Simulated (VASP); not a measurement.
Runs of VASP 6.6.1 on BiTe. The structure is that of space group Fm-3m (No. 225), or close to it. The cells are those of the table. 

```tsv
level	spin	cell	k mesh	cutoff (eV)	smearing	gap on the mesh (eV)	pressure (GPa)
PBE	off	a = 4.575 Å, angles 60.0°, 2 atoms	7 × 7 × 7	500	gaussian 0.017 eV	none	1.0
PBE	off	a = 4.575 Å, angles 60.0°, 2 atoms	7 × 7 × 7	500	gaussian 0.019 eV	none	0.9
r2SCAN	off	a = 4.575 Å, angles 60.0°, 2 atoms	7 × 7 × 7	550	fermi-dirac 0.01 eV	none	0.0
BLYP	off	a = 4.665 Å, angles 60.0°, 2 atoms	7 × 7 × 7	500	fermi-dirac 0.02 eV	none	1.7
PBE	off	a = 4.575 Å, angles 60.0°, 2 atoms	7 × 7 × 7	500	gaussian 0.018 eV	none	1.0
PBEsol	non-collinear, zero start, SOC	a = 4.513 Å, angles 60.0°, 2 atoms	5 × 5 × 5	500	gaussian 0.01 eV	-	(a)
PBEsol	off	a = 4.529, b = 4.529, c = 4.575 Å, angles 59.7, 59.7, 60.7°, 2 atoms	7 × 7 × 7	500	fermi-dirac 0.05 eV	none	-0.6
r2SCAN	off	a = 4.605 Å, angles 60.0°, 2 atoms	7 × 7 × 7	550	fermi-dirac 0.05 eV	none	(b)
```

Alike in all rows: task single point; potentials or basis VASP PAW PBE potentials, release 64 (Bi_d, Te).

Problem. Estimate the missing entries.

Solution. (a) 2.1; (b) -0.9.

Caveats: spin-orbit coupling is left out, which moves the levels of the heavy elements (at least some runs); an odd number of electrons without spin polarisation forces a metal (at least some runs); a magnetic or distorted state may lie lower (at least some runs); the PAW data sets were made with another functional, which shifts forces and pressure a little (at least some runs).

A k mesh can miss the band edges, and rows without SOC leave out spin-orbit coupling on Bi, Te.

A gap of «none» marks levels without a gap at the run's occupations.

Wall times with 2 atoms in the input: PBE single point (3 runs), 9.6 to 35 s each; PBEsol single point, 38 s; BLYP single point, 53 s; PBEsol single point with spin-orbit coupling, 68 s; r2SCAN single point (2 runs), 2.1 to 2.3 min each. They ran on one MPI rank of Intel Xeon (Emerald Rapids) or Intel Xeon 8481C. Launch command of the longest: `mpirun -np 1 vasp_std > vasp.out`. Each time covers all that its run computed. The hosts were shared with other jobs.
